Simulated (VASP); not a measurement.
Here is a VASP 6.6.1 calculation.

Contents of INCAR:

```
PREC     = Accurate       # precision mode
ENCUT    = 520            # plane-wave cutoff, eV
EDIFF    = 1E-6           # SCF threshold, eV
ISMEAR   = -1             # smearing method
SIGMA    = 0.1            # smearing width, eV
LREAL    = False          # projectors in reciprocal space
LASPH    = True           # aspherical terms in the spheres
NELM     = 100            # most SCF steps
ALGO     = Normal         # electronic algorithm
ISIF     = 2              # what is computed and relaxed
LWAVE    = False          # write WAVECAR
LCHARG   = True           # write CHGCAR
LELF     = True           # ELF
LVHAR    = True         
NBANDS   = 12             # bands
```

KPOINTS

```
Automatic mesh
0
Gamma
  13 13 4
```

Contents of POSCAR:

```
Mg
1.0
    3.1749754932      0.0000000000      0.0000000000
   -1.5874877466      2.7496094335      0.0000000000
    0.0000000000      0.0000000000     10.3257722945
Mg
4
Direct
    0.0000000000      1.0000000000      0.0000000000
    1.0000000000      1.0000000000      0.5000000000
    0.3333333333      0.6666666667      0.2500000000
    0.6666666667      0.3333333333      0.7500000000
```

Potentials or basis: VASP PAW LDA potentials, release 64 (Mg).

Launch:

```sh
$ cat potpaw_LDA.64/Mg/POTCAR > POTCAR
$ mpirun -np 1 vasp_std > vasp.out
```

Problem. Predict the pressure.

Solution. -1.7 GPa.

Problem. Predict the band gap on the k mesh.

Solution. Zero (bands 4 and 5 overlap by 2.49 eV).

A run of the LDA single point behind this (4 atoms in its input) took 39 s of wall time on one MPI rank of Intel Xeon 8481C. The host was shared with other jobs.
